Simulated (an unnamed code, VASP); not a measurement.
## One calculation of In4SbAs3, two programs

File INCAR:

```
PREC     = Accurate       # precision mode
ENCUT    = 520            # plane-wave cutoff, eV
EDIFF    = 1E-7           # SCF threshold, eV
ISMEAR   = -1             # smearing method
SIGMA    = 0.02           # smearing width, eV
LREAL    = False          # projectors in reciprocal space
LASPH    = True           # aspherical terms in the spheres
NELM     = 150            # most SCF steps
ALGO     = Normal         # electronic algorithm
ISIF     = 2              # what is computed and relaxed
LWAVE    = False          # write WAVECAR
LCHARG   = False          # write CHGCAR
MAGMOM   = 0 0 0 0 0 0 0 0 0 0 0 0 0 0 0 0 0 0 0 0 0 0 0 0 # initial moments
LORBIT   = 11             # projections on sites
LSORBIT  = True           # spin-orbit coupling
GGA_COMPAT= False        
LORBMOM  = True         
GGA      = PE             # functional
NBANDS   = 90             # bands
KPAR     = 4
```

Contents of KPOINTS:

```
Automatic mesh
0
Gamma
  6 6 2
```

File POSCAR:

```
In4SbAs3
1.0
    4.3899780959      0.0000000000      0.0000000000
   -2.1949890480      3.8018325531      0.0000000000
    0.0000000000      0.0000000000     14.4560588850
As Sb In
3 1 4
Direct
    0.6666666667      0.3333333333     -0.0070260890
    0.6666666667      0.3333333333      0.5074190290
    0.3333333333      0.6666666667      0.7500803067
    0.3333333333      0.6666666667      0.2480512662
    0.6666666667      0.3333333333      0.8089767617
    0.6666666667      0.3333333333      0.3245449262
    0.3333333333      0.6666666667      0.5662363651
    0.3333333333      0.6666666667      0.0517174341
```

Input for the unnamed code:

```yaml
crystal:
  lattice:
    - [4.3899780959, 0.0, 0.0]
    - [-2.194989048, 3.8018325531, 0.0]
    - [0.0, 0.0, 14.456058885]
  atoms:
    - { symbol: As, position: [0.6666666667, 0.3333333333, -0.007026089] }
    - { symbol: As, position: [0.6666666667, 0.3333333333, 0.507419029] }
    - { symbol: As, position: [0.3333333333, 0.6666666667, 0.7500803067] }
    - { symbol: Sb, position: [0.3333333333, 0.6666666667, 0.2480512662] }
    - { symbol: In, position: [0.6666666667, 0.3333333333, 0.8089767617] }
    - { symbol: In, position: [0.6666666667, 0.3333333333, 0.3245449262] }
    - { symbol: In, position: [0.3333333333, 0.6666666667, 0.5662363651] }
    - { symbol: In, position: [0.3333333333, 0.6666666667, 0.0517174341] }
kpoints:
  mp_grid: { grid: [6, 6, 2] }
  band_path:
    path:
      - [0.0, 0.0, 0.0]
      - [0.5, 0.0, 0.0]
      - [0.3333333333, 0.3333333333, 0.0]
      - [0.0, 0.0, 0.5]
      - [0.5, 0.0, 0.5]
      - [0.3333333333, 0.3333333333, 0.5]
      - [0.0, 0.0, 0.25]
    npoints: 1
hamiltonian:
  xc: pbe
scf:
  occupations: { method: fermi_dirac, width: 0.02 }
  n_extra_bands: 12
magnetization:
  noncollinear: true
  spin_orbit: true
output:
  forces: true
  stress: true
  eigenvalues: true
  write_density: true
  write_potential: true
  elf: true
  volumetric_format: npy
```

Alike in both runs: task single point; functional PBE; k mesh 6 × 6 × 2; occupations fermi-dirac, width 0.02 eV; non-collinear spin, spin-orbit coupling.

```csv
,VASP,unnamed code
version,VASP 6.6.1,unnamed code
potentials or method,"VASP PAW PBE potentials, release 64 (As, Sb, In_d)","plane waves, PAW"
plane-wave cutoff (eV),520,420
valence electrons in the cell,72,112
```

```csv
,VASP,unnamed code,unnamed code less VASP
pressure (GPa),1.8,1.8,-0.06
rms of the force components (eV/Å),0.031,0.031,+0.0004
```

Atom by atom the forces differ by 0.001 eV/Å (rms over components). VASP's potentials hold 72 valence electrons a cell and the unnamed code's 112, so a difference there can come from the potentials and not from the codes.

How long it took:

- unnamed code: 145 s of wall time on 4 threads of an Arm Neoverse N1, started by `dft run input.yaml --threads 4 --pin off --max-ram 6451MiB --backend cpu --events-out ev --progress --plain --runs-dir out`.

Each time is that of a single run on a host shared with other jobs, which can slow it. A time includes anything else that the run computed. The unnamed code was a development build.
